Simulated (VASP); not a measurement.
# Ce3GaI3 (Pm-3m) in VASP: single point with r2SCAN

Aim: the single point of Ce3GaI3 with r2SCAN.

Everything below comes from runs of VASP 6.6.1. Logs are shortened: lines on timing, memory, paths and dates and some standing lists are left out, and cuts for length are marked.

### Step 1. The cell of the first run

It takes space group Pm-3m (No. 221, cubic). The conventional cell has a = 6.057 Å, b = 6.057 Å, c = 6.057 Å, α = 90.00°, β = 90.00°, γ = 90.00°. Ce (site symmetry 4/mmm) has 2 Ga at 3.03 Å and 4 I at 3.03 Å within 4.0 Å. Ga (site symmetry m-3m) has 6 Ce at 3.03 Å within 4.0 Å. Within 4.0 Å of I (site symmetry 4/mmm) lie 4 Ce at 3.03 Å.

### Step 2. Single point, r2SCAN

File POSCAR:

```
Ce3GaI3
1.0
    6.0570258422      0.0000000000      0.0000000000
    0.0000000000      6.0570258422      0.0000000000
    0.0000000000      0.0000000000      6.0570258422
Ce Ga I
3 1 3
Direct
    0.5000000000      0.5000000000      0.0000000000
    0.0000000000      0.5000000000      0.5000000000
    0.5000000000      0.0000000000      0.5000000000
    0.5000000000      0.5000000000      0.5000000000
    0.5000000000      0.0000000000      0.0000000000
    0.0000000000      0.5000000000      0.0000000000
    0.0000000000      0.0000000000      0.5000000000
```

File INCAR.step1:

```
ALGO = Normal ; EDIFF = 1E-4
ENCUT = 520 ; GGA = PE
ISMEAR = 0 ; LASPH = True
LCHARG = False ; LREAL = False
LWAVE = True ; NBANDS = 44
NELM = 100 ; PREC = Accurate
SIGMA = 0.0481
```

File INCAR.step2:

```
ALGO = Normal ; EDIFF = 1E-6
ENCUT = 520 ; ISIF = 2
ISMEAR = 0 ; ISTART = 1
LASPH = True ; LCHARG = False
LMIXTAU = True ; LREAL = False
LWAVE = False ; METAGGA = R2SCAN
NBANDS = 44 ; NELM = 100
PREC = Accurate ; SIGMA = 0.0481
```

File KPOINTS:

```
k-points
0
Gamma
  4 4 4
```

Potentials or basis: VASP PAW PBE potentials, release 64 (Ce, Ga_d, I).

Started as:

```console
> cat potpaw_PBE.64/Ce/POTCAR potpaw_PBE.64/Ga_d/POTCAR potpaw_PBE.64/I/POTCAR > POTCAR
> cp INCAR.step1 INCAR
> mpirun -np 1 vasp_std > vasp.out
> cp INCAR.step2 INCAR
> mpirun -np 1 vasp_std > vasp.out
```

OUTCAR:

```text
EDIFF = 1E-6
   ENCUT = 520
   ISIF = 2
   ISMEAR = 0
   ISTART = 1
   LASPH = True
   LREAL = False
   METAGGA = R2SCAN
   NELM = 100
   PREC = Accurate

 ion  position               nearest neighbor table
   1  0.500  0.500  0.000-   4 3.03   5 3.03   6 3.03   4 3.03   5 3.03   6 3.03
   2  0.000  0.500  0.500-   4 3.03   6 3.03   7 3.03   6 3.03   7 3.03   4 3.03
   3  0.500  0.000  0.500-   4 3.03   5 3.03   7 3.03   5 3.03   4 3.03   7 3.03
   4  0.500  0.500  0.500-   1 3.03   2 3.03   3 3.03   1 3.03   3 3.03   2 3.03
   5  0.500  0.000  0.000-   1 3.03   3 3.03   3 3.03   1 3.03
   6  0.000  0.500  0.000-   1 3.03   2 3.03   2 3.03   1 3.03
   7  0.000  0.000  0.500-   2 3.03   3 3.03   2 3.03   3 3.03

  LATTYP: Found a simple cubic cell.
 ALAT       =     6.0570258422

  Lattice vectors:

 A1 = (   6.0570258422,   0.0000000000,   0.0000000000)
 A2 = (   0.0000000000,   6.0570258422,   0.0000000000)
 A3 = (   0.0000000000,   0.0000000000,   6.0570258422)

Analysis of symmetry for initial positions (statically):
=====================================================================
 Subroutine PRICEL returns:
 Original cell was already a primitive cell.

 Routine SETGRP: Setting up the symmetry group for a
 simple cubic supercell.

 Subroutine GETGRP returns: Found 48 space group operations
 (whereof 48 operations were pure point group operations)
 out of a pool of 48 trial point group operations.

The static configuration has the point symmetry O_h .

Analysis of symmetry for dynamics (positions and initial velocities):
=====================================================================
 Subroutine PRICEL returns:
 Original cell was already a primitive cell.

 Routine SETGRP: Setting up the symmetry group for a
 simple cubic supercell.

 Subroutine GETGRP returns: Found 48 space group operations
 (whereof 48 operations were pure point group operations)
 out of a pool of 48 trial point group operations.

The dynamic configuration has the point symmetry O_h .

 Subroutine INISYM returns: Found 48 space group operations
 (whereof 48 operations are pure point group operations),
 and found     1 'primitive' translations

----------------------------------------------------------------------------------------

                                     Primitive cell

  volume of cell :     222.2175

  direct lattice vectors                    reciprocal lattice vectors
     6.057025842  0.000000000  0.000000000     0.165097529  0.000000000  0.000000000
     0.000000000  6.057025842  0.000000000     0.000000000  0.165097529  0.000000000
     0.000000000  0.000000000  6.057025842     0.000000000  0.000000000  0.165097529

  length of vectors
     6.057025842  6.057025842  6.057025842     0.165097529  0.165097529  0.165097529

  position of ions in fractional coordinates (direct lattice)
     0.500000000  0.500000000  0.000000000
     0.000000000  0.500000000  0.500000000
     0.500000000  0.000000000  0.500000000
     0.500000000  0.500000000  0.500000000
     0.500000000  0.000000000  0.000000000
     0.000000000  0.500000000  0.000000000
     0.000000000  0.000000000  0.500000000

  ion indices of the primitive-cell ions
   primitive index   ion index
                 1           1
                 2           2
                 3           3
                 4           4
                 5           5
                 6           6
                 7           7

----------------------------------------------------------------------------------------

 KPOINTS: k-points

Automatic generation of k-mesh.
 Grid dimensions read from file:
 generate k-points for:    4    4    4

 Generating k-lattice:

  Cartesian coordinates                     Fractional coordinates (reciprocal lattice)
     0.041274382  0.000000000  0.000000000     0.250000000  0.000000000  0.000000000
     0.000000000  0.041274382  0.000000000     0.000000000  0.250000000  0.000000000
     0.000000000  0.000000000  0.041274382     0.000000000  0.000000000  0.250000000

  Length of vectors
     0.041274382  0.041274382  0.041274382

  Shift w.r.t. Gamma in fractional coordinates (k-lattice)
     0.000000000  0.000000000  0.000000000

 Subroutine IBZKPT returns following result:
 ===========================================

 Found     10 irreducible k-points:

 Following reciprocal coordinates:
            Coordinates               Weight
  0.000000  0.000000  0.000000      1.000000
  0.250000  0.000000  0.000000      6.000000
  0.500000  0.000000  0.000000      3.000000
  0.250000  0.250000  0.000000     12.000000
  0.500000  0.250000  0.000000     12.000000
  0.500000  0.500000  0.000000      3.000000
  0.250000  0.250000  0.250000      8.000000
  0.500000  0.250000  0.250000     12.000000
  0.500000  0.500000  0.250000      6.000000
  0.500000  0.500000  0.500000      1.000000
   k-points           NKPTS =     10   k-points in BZ     NKDIM =     10   number of bands    NBANDS=     44
   number of dos      NEDOS =    301   number of ions     NIONS =      7
   total plane-waves  NPLWV = 110592
   dimension x,y,z NGX =    48 NGY =   48 NGZ =   48
   dimension x,y,z NGXF=    96 NGYF=   96 NGZF=   96
   ions per type =               3   1   3
   NGX,Y,Z   is equivalent  to a cutoff of  13.17, 13.17, 13.17 a.u.
   NGXF,Y,Z  is equivalent  to a cutoff of  26.35, 26.35, 26.35 a.u.
 SYSTEM =  unknown system
   PREC   = accura    normal or accurate (medium, high low for compatibility)
   ISTART =      1    job   : 0-new  1-cont  2-samecut
   ICHARG =      0    charge: 1-file 2-atom 10-const
   ISPIN  =      1    spin polarized calculation?
   LNONCOLLINEAR =      F non collinear calculations
   LSORBIT =      F    spin-orbit coupling
   LASPH  =      T    aspherical Exc in radial PAW
   ENCUT  =  520.0 eV  38.22 Ry    6.18 a.u.  11.26 11.26 11.26*2*pi/ulx,y,z
   NELM   =    100;   NELMIN=  2; NELMDL=  0     # of ELM steps
   EDIFF  = 0.1E-05   stopping-criterion for ELM
   LREAL  =      F    real-space projection
   EDIFFG = 0.1E-04   stopping-criterion for IOM
   NSW    =      0    number of steps for IOM
   IBRION =     -1    ionic relax: 0-MD 1-quasi-New 2-CG
   NFREE  =      0    steps in history (QN), initial steepest desc. (CG)
   ISIF   =      2    stress and relaxation
   ISYM   =      2    0-nonsym 1-usesym 2-fastsym
   POTIM  = 0.5000    time-step for ionic-motion
   TEBEG  =    0.0;   TEEND  =   0.0 temperature during run
   PSTRESS=    0.0 pullay stress
   NELECT =      70.0000    total number of electrons
   NUPDOWN=      -1.0000    fix difference up-down
   EMIN   =  10.00;   EMAX   =-10.00  energy-range for DOS
   EFERMI =   0.00;   METHOD = LEGACY
   ISMEAR =     0;   SIGMA  =   0.05  broadening in eV -4-tet -1-fermi 0-gaus
   EFERMI_NEDOS =   21; number of points for ismear=-14 and -15
   IALGO  =     38    algorithm
   IMIX   =      4    mixing-type and parameters
     AMIX     =   0.40;   BMIX     =  1.00
     AMIX_MAG =   1.60;   BMIX_MAG =  1.00
  volume/ion in A,a.u.               =      31.75       214.23
  Fermi-wavevector in a.u.,A,eV,Ry     =   1.113905  2.104975 16.881891  1.240784
  Thomas-Fermi vector in A             =   2.250494
   LORBIT       =      0    0 simple, 1 ext, 2 COOP (PROOUT), +10 PAW based schemes
   METAGGA = R2SCAN    functional components
   LHFCALC =     F    Hartree Fock is set to
   AEXX    =    0.0000 exact exchange contribution
   IVDW    =     0    specifies the selected vdW correction
   LEPSILON=     F    determine dielectric tensor
   LRPA    =     F    only Hartree local field effects (RPA)
 non-spin polarized calculation
 Gauss-broadening in eV      SIGMA  =   0.05
  energy-cutoff  :      520.00
  volume of cell :      222.22
 maximum number of plane-waves:      6031
 NGX is ok and might be reduce to    48
   NGX = 23   NGY = 23   NGZ = 23

 number of electron      70.0000025 magnetization

 Free energy of the ion-electron system (eV)
  ---------------------------------------------------
  ext. energy  EPLUGINS =         0.00000000
  ---------------------------------------------------
  free energy    TOTEN  =      -183.97359438 eV

  energy without entropy =     -183.93705386  energy(sigma->0) =     -183.95532412

 E-fermi :   7.1476     XC(G=0): -10.1288

 val. band max:        7.1442001669   @ k =   0.5000   0.5000   0.2500
 cond. band min:       7.1567744365   @ k =   0.5000   0.5000   0.0000
 fundamental gap:      0.0125742697
 Fermi energy:         7.1475869588

 k-point     1 :       0.0000    0.0000    0.0000
  band No.  band energies     occupation
      1     -29.2187      2.00000
      2     -29.1793      2.00000
      3     -29.1793      2.00000
      4     -11.9361      2.00000
      5     -11.9361      2.00000
      6     -11.9361      2.00000
[... 36 lines left out ...]
     43       7.5500      0.00000
     44       7.5529      0.00000

 k-point     2 :       0.2500    0.0000    0.0000
  band No.  band energies     occupation
      1     -29.2137      2.00000
      2     -29.1840      2.00000
      3     -29.1791      2.00000
      4     -12.0164      2.00000
      5     -11.9445      2.00000
      6     -11.9193      2.00000
[... 36 lines left out ...]
     43       7.4833      0.00000
     44       7.4872      0.00000

 k-point     3 :       0.5000    0.0000    0.0000
  band No.  band energies     occupation
      1     -29.2055      2.00000
      2     -29.1919      2.00000
      3     -29.1787      2.00000
      4     -12.0934      2.00000
      5     -12.0325      2.00000
      6     -11.8918      2.00000
[... 318 lines left out ...]
     43       7.4594      0.00000
     44       7.4683      0.00000

 k-point    10 :       0.5000    0.5000    0.5000
  band No.  band energies     occupation
      1     -29.1920      2.00000
      2     -29.1920      2.00000
      3     -29.1920      2.00000
      4     -12.3777      2.00000
      5     -12.3777      2.00000
      6     -12.3777      2.00000
[... 36 lines left out ...]
     43       7.4707      0.00000
     44       7.4712      0.00000

------------------------ aborting loop because EDIFF is reached ----------------------------------------

  FORCE on cell =-STRESS in cart. coord.  units (eV):
  Direction    XX          YY          ZZ          XY          YZ          ZX
  --------------------------------------------------------------------------------------
  -------------------------------------------------------------------------------------
  Total        6.6839067      6.6839067      6.6839067     -0.0000000      0.0000000     -0.0000000
  in kB       48.1906383     48.1906383     48.1906383     -0.0000000      0.0000000     -0.0000000
  external PRESSURE =      48.1906383 kB  Pullay stress =       0.0000000 kB

 VOLUME and BASIS-vectors are now :
 -----------------------------------------------------------------------------
  energy-cutoff  :      520.00
  volume of cell :      222.22
      direct lattice vectors                 reciprocal lattice vectors
     6.057025842  0.000000000  0.000000000     0.165097529  0.000000000  0.000000000
     0.000000000  6.057025842  0.000000000     0.000000000  0.165097529  0.000000000
     0.000000000  0.000000000  6.057025842     0.000000000  0.000000000  0.165097529

 POSITION                                       TOTAL-FORCE (eV/Angst)
 -----------------------------------------------------------------------------------
      3.02851      3.02851      0.00000         0.000000      0.000000      0.000000
      0.00000      3.02851      3.02851         0.000000      0.000000      0.000000
      3.02851      0.00000      3.02851         0.000000      0.000000      0.000000
      3.02851      3.02851      3.02851         0.000000      0.000000      0.000000
      3.02851      0.00000      0.00000         0.000000      0.000000      0.000000
      0.00000      3.02851      0.00000         0.000000      0.000000      0.000000
      0.00000      0.00000      3.02851         0.000000      0.000000      0.000000
 -----------------------------------------------------------------------------------
    total drift:                                0.000000     -0.000000     -0.000000

  FREE ENERGIE OF THE ION-ELECTRON SYSTEM (eV)
  ---------------------------------------------------
  free  energy   TOTEN  =      -183.9735943821 eV

  energy  without entropy=     -183.9370538574  energy(sigma->0) =     -183.95532412
```

Run time: 7.5 min. Hardware: 1 thread of Intel Xeon Platinum 8375C at 2.90GHz (Ice Lake), shared host; peak memory 0.42 GiB.

What came out:

- Free energy: -183.9736 eV
- Pressure: 4.8 GPa
- Band gap on the k mesh: zero (band 35 reaches 7.16 eV, above the bottom of band 36 at 7.03 eV)

Caveat: the PAW data sets were made with another functional, which shifts forces and pressure a little; spin-orbit coupling is left out, which moves the levels of the heavy elements; the run has no spin polarisation; without U or exact exchange the f levels are misplaced, which can close gaps and shift moments and volumes. Spin polarisation is off, so any magnetic state and its effect on volume and gap are missing.
